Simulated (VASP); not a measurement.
Here is a VASP 6.6.1 calculation.

File POSCAR:

```
GaN
1.0
    0.0000000000      2.2489367689      2.2489367689
    2.2489367689      0.0000000000      2.2489367689
    2.2489367689      2.2489367689      0.0000000000
Ga N
1 1
Direct
   -0.0040197989      0.0040197989     -0.0040197989
    0.7700094554      0.7299905446      0.7700094554
```

The input INCAR.step1:

```
SYSTEM = GaN
PREC     = Accurate       ! precision mode
ENCUT    = 520            ! plane-wave cutoff, eV
ISMEAR   = 0              ! smearing method
SIGMA    = 0.05           ! smearing width, eV
LREAL    = .False.        ! projectors in reciprocal space
LASPH    = .True.         ! aspherical terms in the spheres
NELM     = 80             ! most SCF steps
NBANDS   = 16             ! bands
GGA      = PE             ! functional
ALGO     = Normal         ! electronic algorithm
EDIFF    = 1E-4           ! SCF threshold, eV
LWAVE    = .True.         ! write WAVECAR
LCHARG   = .False.        ! write CHGCAR
```

Contents of INCAR.step2:

```
SYSTEM = GaN
PREC     = Accurate       ! precision mode
ENCUT    = 520            ! plane-wave cutoff, eV
EDIFF    = 1E-7           ! SCF threshold, eV
ISMEAR   = 0              ! smearing method
SIGMA    = 0.05           ! smearing width, eV
LREAL    = .False.        ! projectors in reciprocal space
LASPH    = .True.         ! aspherical terms in the spheres
NELM     = 80             ! most SCF steps
ALGO     = Normal         ! electronic algorithm
ISIF     = 2              ! what is computed and relaxed
LWAVE    = .False.        ! write WAVECAR
LCHARG   = .True.         ! write CHGCAR
METAGGA  = R2SCAN         ! meta-GGA
LMIXTAU  = .True.       
LELF     = .True.         ! ELF
LVHAR    = .True.       
NBANDS   = 16             ! bands
ISTART   = 1
```

The input KPOINTS:

```
Automatic mesh
0
Gamma
  10 10 10
  0 0 0
```

Potentials or basis: VASP PAW PBE potentials, release 64 (Ga_d, N).

Command:

```sh
$ cat potpaw_PBE.64/Ga_d/POTCAR potpaw_PBE.64/N/POTCAR > POTCAR
$ cp INCAR.step1 INCAR
$ mpirun -np 1 vasp_std > vasp.out
$ cp INCAR.step2 INCAR
$ mpirun -np 1 vasp_std > vasp.out
```

(1) Predict the pressure.

(2) Predict the largest force.

(3) Predict the band gap on the k mesh.

## Answers

(1) 2.3 GPa.

(2) 1.390 eV/Å.

(3) 1.99 eV.

Caveat: the cell differs from its parent crystal (atoms displaced along a vibrational mode); the PAW data sets were made with another functional, which shifts forces and pressure a little.

The r2SCAN single point behind this (2 atoms in its input) needed 2.5 min of wall time on one MPI rank of Intel Xeon Platinum 8259CL (Skylake/Cascade Lake). The host was shared with other jobs, which can slow a run.
